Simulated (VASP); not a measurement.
Here is a VASP 6.6.1 calculation.

INCAR

```
SYSTEM = Ta2N
  PREC = Accurate
  ENCUT = 700
  EDIFF = 1E-6
  ISMEAR = 0
  SIGMA = 0.15
  LREAL = .FALSE.
  LASPH = .TRUE.
  NELM = 120
  ALGO = Normal
  ISIF = 2
  LWAVE = .FALSE.
  LCHARG = .FALSE.
  GGA = CA
  NBANDS = 56
  GGA_COMPAT = .FALSE.
```

The input KPOINTS:

```
Automatic mesh
0
G
  9 9 8
  0 0 0
```

Contents of POSCAR:

```
Ta2N
1.0
    5.1945250684      0.0000000000      0.0000000000
   -2.5972625342      4.4985906699      0.0000000000
    0.0000000000      0.0000000000      4.9483045802
Ta N
6 3
Direct
    0.6669289619      0.6669289619      0.7526041962
    0.0000000000      0.3330710381      0.7526041962
    0.3330710381      0.0000000000      0.7526041962
    0.3330710381      0.3330710381      0.2473958038
    0.0000000000      0.6669289619      0.2473958038
    0.6669289619      0.0000000000      0.2473958038
    0.6666666667      0.3333333333      0.5000000000
    0.3333333333      0.6666666667      0.5000000000
    0.0000000000      0.0000000000      0.0000000000
```

Potentials or basis: VASP PAW LDA potentials, release 64 (Ta_sv_GW, N).

The run is started by

```console
$ cat potpaw_LDA.64/Ta_sv_GW/POTCAR potpaw_LDA.64/N/POTCAR > POTCAR
$ mpirun -np 1 vasp_std > vasp.out
```

**Question.** What does it give for the largest force?

**Answer.** 0.061 eV/Å.

**Question.** Estimate the pressure.

**Answer.** 0.8 GPa.

**Question.** Predict the band gap on the k mesh.

**Answer.** Zero (an odd number of electrons rules out a gap without spin polarisation).

Forces in eV/Å, atoms in the order of the input:
```
Ta  -0.026 -0.045  0.032
Ta  -0.026  0.045  0.032
Ta   0.051  0.000  0.032
Ta   0.026  0.045 -0.032
Ta   0.026 -0.045 -0.032
Ta  -0.051  0.000 -0.032
N    0.000  0.000  0.000
N    0.000  0.000  0.000
N    0.000  0.000  0.000
```

Caveat: the stress differs along the axes, from -3 to 3 GPa; spin-orbit coupling is left out, which moves the levels of the heavy elements.

Run time: the LDA single point behind this (9 atoms in its input) took 19 min of wall time on one MPI rank of Intel Xeon Platinum 8488C (Sapphire Rapids). The host was shared, so the time is rough.
